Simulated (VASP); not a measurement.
# GaN (P6_3mc) in VASP: single point with r2SCAN

Aim: the single point of GaN with r2SCAN.

All numbers are computed with VASP 6.6.1; they aren't measurements. Logs are shortened: lines on timing, memory, paths and dates and some standing lists are left out, and cuts for length are marked.

**1. The cell of the first run**

Symmetry: P6_3mc, No. 186, hexagonal system. Conventional cell: a = 3.228 Å, b = 3.228 Å, c = 5.243 Å, α = 90.00°, β = 90.00°, γ = 120.00°. Ga (site symmetry 3m) has 4 N at 1.97 to 1.98 Å within 2.6 Å. N (site symmetry 3m) has 4 Ga at 1.97 to 1.98 Å within 2.6 Å.

**2. Single point, r2SCAN (strain +0.015 along x and y, +0.015 along z)**

Input file POSCAR:

```
GaN
1.0
    3.2276996554      0.0000000000      0.0000000000
   -1.6138498277      2.7952698973      0.0000000000
    0.0000000000      0.0000000000      5.2434900000
Ga N
2 2
Direct
    0.3333333333      0.6666666667      0.0000000000
    0.6666666667      0.3333333333      0.5000000000
    0.3333333333      0.6666666667      0.3750000000
    0.6666666667      0.3333333333      0.8750000000
```

Input file INCAR.step1:

```
SYSTEM = GaN
ALGO     = Normal         ! electronic algorithm
EDIFF    = 1E-5           ! SCF threshold, eV
ENCUT    = 1460           ! plane-wave cutoff, eV
GGA      = PE             ! functional
GGA_COMPAT= .FALSE.      
ISMEAR   = 0              ! smearing method
LASPH    = .TRUE.         ! aspherical terms in the spheres
LCHARG   = .FALSE.        ! write CHGCAR
LREAL    = .FALSE.        ! projectors in reciprocal space
LWAVE    = .TRUE.         ! write WAVECAR
NBANDS   = 26             ! bands
NELM     = 120            ! most SCF steps
PREC     = Accurate       ! precision mode
SIGMA    = 0.05           ! smearing width, eV
```

Input file INCAR.step2:

```
SYSTEM = GaN
ALGO     = Normal         ! electronic algorithm
EDIFF    = 1E-6           ! SCF threshold, eV
ENCUT    = 1460           ! plane-wave cutoff, eV
GGA_COMPAT= .FALSE.      
ISIF     = 2              ! what is computed and relaxed
ISMEAR   = 0              ! smearing method
ISTART   = 1            
LASPH    = .TRUE.         ! aspherical terms in the spheres
LCHARG   = .FALSE.        ! write CHGCAR
LMIXTAU  = .TRUE.       
LREAL    = .FALSE.        ! projectors in reciprocal space
LWAVE    = .FALSE.        ! write WAVECAR
METAGGA  = R2SCAN         ! meta-GGA
NBANDS   = 26             ! bands
NELM     = 120            ! most SCF steps
PREC     = Accurate       ! precision mode
SIGMA    = 0.05           ! smearing width, eV
```

Input file KPOINTS:

```
k-points
0
G
  12 12 6
  0 0 0
```

Potentials or basis: VASP PAW PBE potentials, release 64 (Ga_d, N_h).

Launch:

```
$ cat potpaw_PBE.64/Ga_d/POTCAR potpaw_PBE.64/N_h/POTCAR > POTCAR
$ cp INCAR.step1 INCAR
$ mpirun -np 1 vasp_std > vasp.out
$ cp INCAR.step2 INCAR
$ mpirun -np 1 vasp_std > vasp.out
```

OUTCAR:

```text
SYSTEM = GaN
   EDIFF = 1E-6
   ENCUT = 1460
   ISIF = 2
   ISMEAR = 0
   ISTART = 1
   LASPH = .TRUE.
   LREAL = .FALSE.
   METAGGA = R2SCAN
   NELM = 120
   PREC = Accurate

 ion  position               nearest neighbor table
   1  0.333  0.667  0.000-   3 1.97   4 1.98   4 1.98   4 1.98
   2  0.667  0.333  0.500-   4 1.97   3 1.98   3 1.98   3 1.98
   3  0.333  0.667  0.375-   1 1.97   2 1.98   2 1.98   2 1.98
   4  0.667  0.333  0.875-   2 1.97   1 1.98   1 1.98   1 1.98

  LATTYP: Found a hexagonal cell.
 ALAT       =     3.2276996554
 C/A-ratio  =     1.6245284753

  Lattice vectors:

 A1 = (   3.2276996554,   0.0000000000,   0.0000000000)
 A2 = (  -1.6138498277,   2.7952698973,   0.0000000000)
 A3 = (   0.0000000000,   0.0000000000,   5.2434900000)

Analysis of symmetry for initial positions (statically):
=====================================================================
 Subroutine PRICEL returns:
 Original cell was already a primitive cell.

 Routine SETGRP: Setting up the symmetry group for a
 hexagonal supercell.

 Subroutine GETGRP returns: Found 12 space group operations
 (whereof  6 operations were pure point group operations)
 out of a pool of 24 trial point group operations.

The static configuration has the point symmetry C_3v.
 The point group associated with its full space group is C_6v.

Analysis of symmetry for dynamics (positions and initial velocities):
=====================================================================
 Subroutine PRICEL returns:
 Original cell was already a primitive cell.

 Routine SETGRP: Setting up the symmetry group for a
 hexagonal supercell.

 Subroutine GETGRP returns: Found 12 space group operations
 (whereof  6 operations were pure point group operations)
 out of a pool of 24 trial point group operations.

The dynamic configuration has the point symmetry C_3v.
 The point group associated with its full space group is C_6v.

 Subroutine INISYM returns: Found 12 space group operations
 (whereof  6 operations are pure point group operations),
 and found     1 'primitive' translations

----------------------------------------------------------------------------------------

                                     Primitive cell

  volume of cell :      47.3083

  direct lattice vectors                    reciprocal lattice vectors
     3.227699655  0.000000000  0.000000000     0.309818170  0.178873604  0.000000000
    -1.613849828  2.795269897  0.000000000     0.000000000  0.357747208  0.000000000
     0.000000000  0.000000000  5.243490000     0.000000000  0.000000000  0.190712674

  length of vectors
     3.227699655  3.227699655  5.243490000     0.357747208  0.357747208  0.190712674

  position of ions in fractional coordinates (direct lattice)
     0.333333333  0.666666667  0.000000000
     0.666666667  0.333333333  0.500000000
     0.333333333  0.666666667  0.375000000
     0.666666667  0.333333333  0.875000000

  ion indices of the primitive-cell ions
   primitive index   ion index
                 1           1
                 2           2
                 3           3
                 4           4

----------------------------------------------------------------------------------------

 KPOINTS: k-points

Automatic generation of k-mesh.
 Grid dimensions read from file:
 generate k-points for:   12   12    6

 Generating k-lattice:

  Cartesian coordinates                     Fractional coordinates (reciprocal lattice)
     0.025818181  0.014906134  0.000000000     0.083333333  0.000000000  0.000000000
     0.000000000  0.029812267  0.000000000     0.000000000  0.083333333  0.000000000
     0.000000000  0.000000000  0.031785446     0.000000000  0.000000000  0.166666667

  Length of vectors
     0.029812267  0.029812267  0.031785446

  Shift w.r.t. Gamma in fractional coordinates (k-lattice)
     0.000000000  0.000000000  0.000000000

 Subroutine IBZKPT returns following result:
 ===========================================

 Found     76 irreducible k-points:

 Following reciprocal coordinates:
            Coordinates               Weight
  0.000000  0.000000  0.000000      1.000000
  0.083333 -0.000000  0.000000      6.000000
  0.166667  0.000000  0.000000      6.000000
  0.250000  0.000000  0.000000      6.000000
  0.333333  0.000000  0.000000      6.000000
  0.416667  0.000000  0.000000      6.000000
[... 16 lines left out ...]
  0.250000  0.000000  0.166667     12.000000
  0.333333  0.000000  0.166667     12.000000
 [... further k-points ...]
   k-points           NKPTS =     76   k-points in BZ     NKDIM =     76   number of bands    NBANDS=     26
   number of dos      NEDOS =    301   number of ions     NIONS =      4
   total plane-waves  NPLWV = 112000
   dimension x,y,z NGX =    40 NGY =   40 NGZ =   70
   dimension x,y,z NGXF=    80 NGYF=   80 NGZF=  140
   ions per type =               2   2
   NGX,Y,Z   is equivalent  to a cutoff of  20.60, 20.60, 22.19 a.u.
   NGXF,Y,Z  is equivalent  to a cutoff of  41.20, 41.20, 44.39 a.u.
 SYSTEM =  GaN
   PREC   = accura    normal or accurate (medium, high low for compatibility)
   ISTART =      1    job   : 0-new  1-cont  2-samecut
   ICHARG =      0    charge: 1-file 2-atom 10-const
   ISPIN  =      1    spin polarized calculation?
   LNONCOLLINEAR =      F non collinear calculations
   LSORBIT =      F    spin-orbit coupling
   LASPH  =      T    aspherical Exc in radial PAW
   ENCUT  = 1460.0 eV 107.31 Ry   10.36 a.u.  10.06 10.06 16.34*2*pi/ulx,y,z
   NELM   =    120;   NELMIN=  2; NELMDL=  0     # of ELM steps
   EDIFF  = 0.1E-05   stopping-criterion for ELM
   LREAL  =      F    real-space projection
[... 7 lines left out ...]
   TEBEG  =    0.0;   TEEND  =   0.0 temperature during run
   PSTRESS=    0.0 pullay stress
   NELECT =      36.0000    total number of electrons
   NUPDOWN=      -1.0000    fix difference up-down
   EMIN   =  10.00;   EMAX   =-10.00  energy-range for DOS
   EFERMI =   0.00;   METHOD = LEGACY
   ISMEAR =     0;   SIGMA  =   0.05  broadening in eV -4-tet -1-fermi 0-gaus
   EFERMI_NEDOS =   21; number of points for ismear=-14 and -15
   IALGO  =     38    algorithm
   IMIX   =      4    mixing-type and parameters
     AMIX     =   0.40;   BMIX     =  1.00
     AMIX_MAG =   1.60;   BMIX_MAG =  1.00
  volume/ion in A,a.u.               =      11.83        79.81
  Fermi-wavevector in a.u.,A,eV,Ry     =   1.494617  2.824416 30.393779  2.233880
  Thomas-Fermi vector in A             =   2.606867
   LORBIT       =      0    0 simple, 1 ext, 2 COOP (PROOUT), +10 PAW based schemes
   METAGGA = R2SCAN    functional components
   LHFCALC =     F    Hartree Fock is set to
   AEXX    =    0.0000 exact exchange contribution
   IVDW    =     0    specifies the selected vdW correction
   LEPSILON=     F    determine dielectric tensor
   LRPA    =     F    only Hartree local field effects (RPA)
 non-spin polarized calculation
 Gauss-broadening in eV      SIGMA  =   0.05
  energy-cutoff  :     1460.00
  volume of cell :       47.31
 maximum number of plane-waves:      6028
   NGX = 21   NGY = 21   NGZ = 33

 number of electron      36.0000001 magnetization

 Free energy of the ion-electron system (eV)
  ---------------------------------------------------
  ext. energy  EPLUGINS =         0.00000000
  ---------------------------------------------------
  free energy    TOTEN  =       -43.79647158 eV

  energy without entropy =      -43.79647158  energy(sigma->0) =      -43.79647158

 E-fermi :   5.1782     XC(G=0): -12.4257

 val. band max:        4.9753272610   @ k =   0.0000   0.0000   0.0000
 cond. band min:       7.0389188766   @ k =   0.0000   0.0000   0.0000
 fundamental gap:      2.0635916156
 Fermi energy:         5.1782330874

 k-point     1 :       0.0000    0.0000    0.0000
  band No.  band energies     occupation
      1     -11.5128      2.00000
      2     -10.6209      2.00000
      3      -8.8438      2.00000
      4      -8.8238      2.00000
      5      -8.8238      2.00000
      6      -8.7619      2.00000
[... 18 lines left out ...]
     25      17.1523      0.00000
     26      17.1523      0.00000

 k-point     2 :       0.0833   -0.0000    0.0000
  band No.  band energies     occupation
      1     -11.4491      2.00000
      2     -10.6040      2.00000
      3      -8.8358      2.00000
      4      -8.8146      2.00000
      5      -8.8012      2.00000
      6      -8.7542      2.00000
[... 18 lines left out ...]
     25      16.8056      0.00000
     26      17.3074      0.00000

 k-point     3 :       0.1667    0.0000    0.0000
  band No.  band energies     occupation
      1     -11.2756      2.00000
      2     -10.5618      2.00000
      3      -8.8124      2.00000
      4      -8.7919      2.00000
      5      -8.7436      2.00000
      6      -8.7150      2.00000
[... 18 lines left out ...]
     25      16.8690      0.00000
     26      17.6739      0.00000

 k-point     4 :       0.2500    0.0000    0.0000
  band No.  band energies     occupation
      1     -11.0446      2.00000
      2     -10.5142      2.00000
      3      -8.7876      2.00000
      4      -8.7685      2.00000
      5      -8.7029      2.00000
      6      -8.6685      2.00000
[... 18 lines left out ...]
     25      16.9470      0.00000
     26      18.1931      0.00000
[... 496 lines left out ...]
      1     -11.2096      2.00000
      2     -10.5863      2.00000
      3      -8.8073      2.00000
      4      -8.7883      2.00000
      5      -8.7457      2.00000
      6      -8.7216      2.00000
[... 18 lines left out ...]
     25      16.4629      0.00000
     26      17.4614      0.00000

 k-point    23 :       0.2500    0.0000    0.1667
  band No.  band energies     occupation
      1     -10.9911      2.00000
      2     -10.5298      2.00000
      3      -8.7865      2.00000
      4      -8.7623      2.00000
      5      -8.7134      2.00000
      6      -8.6755      2.00000
[... 18 lines left out ...]
     25      16.6126      0.00000
     26      18.0075      0.00000

 k-point    24 :       0.3333    0.0000    0.1667
  band No.  band energies     occupation
      1     -10.7909      2.00000
      2     -10.4862      2.00000
      3      -8.7746      2.00000
      4      -8.7458      2.00000
      5      -8.6857      2.00000
      6      -8.6313      2.00000
[... 18 lines left out ...]
     25      16.8754      0.00000
     26      18.5715      0.00000

 [... further k-points ...]
[... 5 lines left out ...]
  --------------------------------------------------------------------------------------
  -------------------------------------------------------------------------------------
  Total       -2.0077060     -2.0077060     -1.4936276      0.0000000     -0.0000000      0.0000000
  in kB      -67.9944392    -67.9944392    -50.5842829      0.0000000     -0.0000000      0.0000000
  external PRESSURE =     -62.1910538 kB  Pullay stress =       0.0000000 kB

 VOLUME and BASIS-vectors are now :
 -----------------------------------------------------------------------------
  energy-cutoff  :     1460.00
  volume of cell :       47.31
      direct lattice vectors                 reciprocal lattice vectors
     3.227699655  0.000000000  0.000000000     0.309818170  0.178873604  0.000000000
    -1.613849828  2.795269897  0.000000000     0.000000000  0.357747208  0.000000000
     0.000000000  0.000000000  5.243490000     0.000000000  0.000000000  0.190712674

 POSITION                                       TOTAL-FORCE (eV/Angst)
 -----------------------------------------------------------------------------------
     -0.00000      1.86351      0.00000        -0.000000     -0.000000     -0.129172
      1.61385      0.93176      2.62175        -0.000000      0.000000     -0.129172
     -0.00000      1.86351      1.96631         0.000000     -0.000000      0.129172
      1.61385      0.93176      4.58805        -0.000000      0.000000      0.129172
 -----------------------------------------------------------------------------------
    total drift:                               -0.000000      0.000000      0.001510

  FREE ENERGIE OF THE ION-ELECTRON SYSTEM (eV)
  ---------------------------------------------------
  free  energy   TOTEN  =       -43.7964715794 eV

  energy  without entropy=      -43.7964715794  energy(sigma->0) =      -43.79647158
```

It took 15 min on 1 thread of Intel Xeon 6975P-C (Granite Rapids), shared host; peak memory 0.62 GiB.

What came out:

- Free energy: -43.7965 eV
- Pressure: -6.2 GPa
- Largest force: 0.129 eV/Å
- Band gap on the k mesh: 2.06 eV

Forces in eV/Å, atoms in the order of the input:
```
Ga   0.000  0.000 -0.129
Ga   0.000  0.000 -0.129
N    0.000  0.000  0.129
N    0.000  0.000  0.129
```

Stress tensor (GPa, compression positive):
```
-6.80  0.00  0.00
 0.00 -6.80  0.00
 0.00  0.00 -5.06
```

Caveat: the cell differs from its parent crystal (strain +0.015 along x and y, +0.015 along z); the cell stands under tension; the PAW data sets were made with another functional, which shifts forces and pressure a little.
